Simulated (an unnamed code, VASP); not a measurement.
# Hf3Si2 in VASP and in the unnamed code

INCAR

```
SYSTEM = Hf3Si2
PREC = Accurate ; ENCUT = 520
EDIFF = 1E-7 ; ISMEAR = 0
SIGMA = 0.15 ; LREAL = .FALSE.
LASPH = .TRUE. ; NELM = 60
ALGO = Fast ; ISIF = 2
LWAVE = .FALSE. ; LCHARG = .FALSE.
GGA = PS ; NBANDS = 49
```

KPOINTS

```
Automatic mesh
0
G
  6 6 12
  0 0 0
```

The input POSCAR:

```
Hf3Si2
1.0
    6.6974025492      0.0000000000      0.0000000000
    0.0000000000      6.6974025492      0.0000000000
    0.0000000000      0.0000000000      3.6070281186
Hf Si
6 4
Direct
    0.6738642686      0.8261357314      0.5000000000
    0.8261357314      0.3261357314      0.5000000000
    0.3261357314      0.1738642686      0.5000000000
    0.1738642686      0.6738642686      0.5000000000
    0.5000000000      0.5000000000      0.0000000000
    0.0000000000      0.0000000000      0.0000000000
    0.6238117757      0.1238117757      0.0000000000
    0.8761882243      0.6238117757      0.0000000000
    0.1238117757      0.3761882243      0.0000000000
    0.3761882243      0.8761882243      0.0000000000
```

Input for the unnamed code:

```yaml
crystal:
  lattice:
    - [6.6974025492, 0.0, 0.0]
    - [0.0, 6.6974025492, 0.0]
    - [0.0, 0.0, 3.6070281186]
  atoms:
    - { symbol: Hf, position: [0.6738642686, 0.8261357314, 0.5] }
    - { symbol: Hf, position: [0.8261357314, 0.3261357314, 0.5] }
    - { symbol: Hf, position: [0.3261357314, 0.1738642686, 0.5] }
    - { symbol: Hf, position: [0.1738642686, 0.6738642686, 0.5] }
    - { symbol: Hf, position: [0.5, 0.5, 0.0] }
    - { symbol: Hf, position: [0.0, 0.0, 0.0] }
    - { symbol: Si, position: [0.6238117757, 0.1238117757, 0.0] }
    - { symbol: Si, position: [0.8761882243, 0.6238117757, 0.0] }
    - { symbol: Si, position: [0.1238117757, 0.3761882243, 0.0] }
    - { symbol: Si, position: [0.3761882243, 0.8761882243, 0.0] }
basis:
  ecutwfc: 420
kpoints:
  mp_grid: { grid: [6, 6, 12] }
hamiltonian:
  xc: pbesol
scf:
  occupations: { method: gaussian, width: 0.15 }
output:
  forces: true
  stress: true
  eigenvalues: true
  write_density: true
  write_potential: true
  elf: true
  volumetric_format: npy
```

Change from the starting cell: strain -0.0400 x Voigt [1, 1, 0, 0, 0, 0], atoms carried along.

Alike in both runs: task single point; functional PBEsol; k mesh 6 × 6 × 12; occupations gaussian, width 0.15 eV; no spin polarisation.

|  | VASP | unnamed code |
| --- | --- | --- |
| version | VASP 6.6.1 | unnamed code |
| potentials or method | VASP PAW PBE potentials, release 64 (Hf_pv, Si) | scalar-relativistic, plane waves, PAW |
| plane-wave cutoff (eV) | 520 | 420 |
| valence electrons in the cell | 76 | 172 |

VASP gave:

```
gap on the k mesh at the Fermi level (eV)                     : none
pressure (GPa)                                                : 15.8
traceless stress, the component that is largest in VASP (GPa) : -5.38
rms of the force components (eV/Å)                            : 0.032
```

Problem. Which values does the unnamed code return?

Solution. gap on the k mesh at the Fermi level (eV): none; pressure (GPa): 15.6; traceless stress, the component that is largest in VASP (GPa): -5.40; rms of the force components (eV/Å): 0.028.

VASP's potentials were made for PBE, not for PBEsol. Atom by atom the forces differ by 0.006 eV/Å (rms over components). A gap of «none» marks a metal or a gap that the smearing closes. The functional is the same, so the differences come from potentials, cutoffs and numerics. VASP's potentials hold 76 valence electrons a cell and the unnamed code's 172, so a difference there can come from the potentials and not from the codes.

Spin-orbit coupling is off throughout.

Cost of the runs:

|  | VASP | unnamed code |
| --- | --- | --- |
| wall time | not given | 58 s |
| run on | 1 core | 2 threads |
| processor | virtual AMD Turin | Arm Neoverse V2 |
| launch command | `mpirun -np 1 vasp_std > vasp.out` | `dft run input.yaml --threads 2 --pin off --max-ram 5120MiB --backend cpu --events-out ev --progress --plain --runs-dir out` |

Each run was timed once on a host shared with other jobs, which can slow it. A time includes anything else that the run computed. The unnamed code was a development build.
